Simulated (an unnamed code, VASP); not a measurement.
**InAs in VASP and in the unnamed code**

INCAR

```
PREC = Accurate
ENCUT = 400
EDIFF = 1E-6
ISMEAR = -1
SIGMA = 0.02
LREAL = F
LASPH = T
NELM = 200
ALGO = Normal
ISIF = 2
LWAVE = F
LCHARG = F
LNONCOLLINEAR = T
MAGMOM = 0 0 0 0 0 0
LORBIT = 11
LSORBIT = T
GGA_COMPAT = F
LORBMOM = T
LDIPOL = T
IDIPOL = 3
DIPOL = 0.5 0.5 0.500
GGA = PE
NBANDS = 30
NELMDL = -8
```

Contents of KPOINTS:

```
regular mesh
0
Gamma
  6 4 1
```

The input POSCAR:

```
InAs
1.0
    4.3748353786      0.0000000000      0.0000000000
    0.0000000000      6.1869515255      0.0000000000
    0.0000000000      0.0000000000     16.0000000000
In As
1 1
Direct
    0.2500000000      0.1250000000      0.5000000000
    0.7500000000      0.8750000000      0.5000000000
```

Input for the unnamed code:

```yaml
crystal:
  lattice:
    - [4.3748353786, 0.0, 0.0]
    - [0.0, 6.1869515255, 0.0]
    - [0.0, 0.0, 16.0]
  atoms:
    - { symbol: In, position: [0.25, 0.125, 0.5] }
    - { symbol: As, position: [0.75, 0.875, 0.5] }
kpoints:
  mp_grid: { grid: [6, 4, 1] }
scf:
  occupations: { method: fermi_dirac, width: 0.02 }
hamiltonian:
  xc: pbe
  pseudopotentials: { kind: all_electron, lapw: { basis_error: 0.001 } }
output:
  forces: true
  stress: true
  eigenvalues: true
efield:
  axis: 3
  amplitude: 0
  dipole_correction: true
magnetization:
  noncollinear: true
  spin_orbit: true
```

Alike in both runs: task single point; functional PBE; k mesh 6 × 4 × 1; occupations fermi-dirac, width 0.02 eV; non-collinear spin, spin-orbit coupling.

```csv
,VASP,unnamed code
version,VASP 6.6.1,unnamed code
potentials or method,"VASP PAW PBE potentials, release 64 (In_d, As), cutoff 400 eV",all-electron LAPW
```

The unnamed code gave:

| Item | Value |
| --- | --- |
| rms of the force components (eV/Å) | 0.687 |

Q: Estimate VASP's values.

A: rms of the force components (eV/Å): 0.681.

Atom by atom the forces differ by 0.006 eV/Å (rms over components). The unnamed code ran all-electron here, and VASP with PAW potentials.

Time and hardware:

- unnamed code: 95 s of wall time on 1 thread of an Intel Xeon 6975P-C (Granite Rapids), started by `dft run input.yaml --threads 1 --pin off --max-ram 3584MiB --backend cpu --events-out ev --progress --plain --runs-dir out`.

Each run was timed once on a shared host, so it is rough. A run may also have computed things that aren't shown. The unnamed code was a development build. These times show the scale of the cost.
